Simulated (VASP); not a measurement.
Wanted: the native input for a VASP 6.6.1 run.

* Task: single point
* Functional: PBE
* Potentials or basis: VASP PAW PBE potentials, release 64 (Y_sv, B, N)
* Cutoff: 600 eV
* k mesh: 3 × 3 × 2
* Occupations: gaussian, width 0.15 eV
* Spin: no spin polarisation
* Dipole correction: no
* Further INCAR settings: ALGO = Normal; EDIFF = 1e-06; NBANDS = 29

The structure of Y2BN3 lies in POSCAR:

```
Y2BN3
1.0
    3.8669867434      0.0000000000      0.0000000000
   -1.9334933717      3.3489087559      0.0000000000
    0.0000000000      0.0000000000      7.7036110554
Y B N
2 1 3
Direct
    0.0000000000      0.0000000000      0.7106515051
    0.0000000000      0.0000000000      0.2893484949
    0.0000000000      0.0000000000      0.0000000000
    0.5000000000      0.0000000000      0.0000000000
    0.0000000000      0.5000000000      0.0000000000
    0.5000000000      0.5000000000      0.0000000000
```

The cell was generated, and may not be a known phase.

The input as run:

INCAR

```
SYSTEM = Y2BN3
  PREC = Accurate
  ENCUT = 600
  EDIFF = 1E-6
  ISMEAR = 0
  SIGMA = 0.15
  LREAL = .FALSE.
  LASPH = .TRUE.
  NELM = 120
  ALGO = Normal
  ISIF = 2
  LWAVE = .FALSE.
  LCHARG = .TRUE.
  GGA = PE
  LELF = .TRUE.
  LVHAR = .TRUE.
  NBANDS = 29
  GGA_COMPAT = .FALSE.
```

KPOINTS

```
Automatic mesh
0
G
  3 3 2
  0 0 0
```

Potentials or basis: VASP PAW PBE potentials, release 64 (Y_sv, B, N).

Command:

```console
$ cat potpaw_PBE.64/Y_sv/POTCAR potpaw_PBE.64/B/POTCAR potpaw_PBE.64/N/POTCAR > POTCAR
$ mpirun -np 1 vasp_std > vasp.out
```

It gave:

- Pressure: 0.0 GPa
- Largest force: 0.012 eV/Å
- Band gap on the k mesh: zero (bands 20 and 21 overlap by 1.53 eV)

Caveat: the k points lie up to 0.63 Å⁻¹ apart, too coarse for converged energies and pressures of a metal.

Wall time 50 s on 1 thread of Intel Xeon 8481C, on a shared host, peak memory 0.25 GiB.
